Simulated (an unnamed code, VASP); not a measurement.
One calculation of ZnO, two programs

```
Zn O
1.0
     3.27972    0.00000    0.00000
    -1.63986    2.84032    0.00000
     0.00000    0.00000    5.29378
Zn O
2 2
Direct
  0.25528 0.66667 0.00216
  0.74472 0.33333 0.50080
  0.39609 0.66667 0.36815
  0.60391 0.33333 0.89309
```

Change from the starting cell: mode 4 frozen in at -0.256 Å and mode 12 at -0.066 Å (largest displacements).

Alike in both runs: task single point; functional PBE; k mesh 9 × 9 × 6; occupations gaussian, width 0.05 eV; no spin polarisation.

|  | VASP | unnamed code |
| --- | --- | --- |
| version | VASP 6.6.1 | unnamed code |
| potentials or method | VASP PAW PBE potentials, release 64 (Zn, O), cutoff 600 eV | scalar-relativistic, plane waves, PAW |
| valence electrons in the cell | 36 | 36 |

```csv
,VASP,unnamed code,unnamed code less VASP
gap on the k mesh at the Fermi level (eV),0.65,0.66,+0.013
least direct gap on the mesh (eV),0.65,0.66,+0.013
pressure (GPa),-0.5,-1.0,-0.50
"traceless stress, the component that is largest in VASP (GPa)",0.84,0.79,-0.050
rms of the force components (eV/Å),0.434,0.428,-0.0061
```

Atom by atom the forces differ by 0.013 eV/Å (rms over components).

Cost of the runs:

- unnamed code: 82 s of wall time on 1 thread of an Arm Neoverse N1, started by `dft run input.yaml --threads 1 --pin off --max-ram 2048MiB --backend cpu --events-out ev --progress --plain --runs-dir out`.

Each run was timed once on a shared host, so it is rough. A run may also have computed things that aren't shown. The unnamed code was a development build. These times show the scale of the cost.
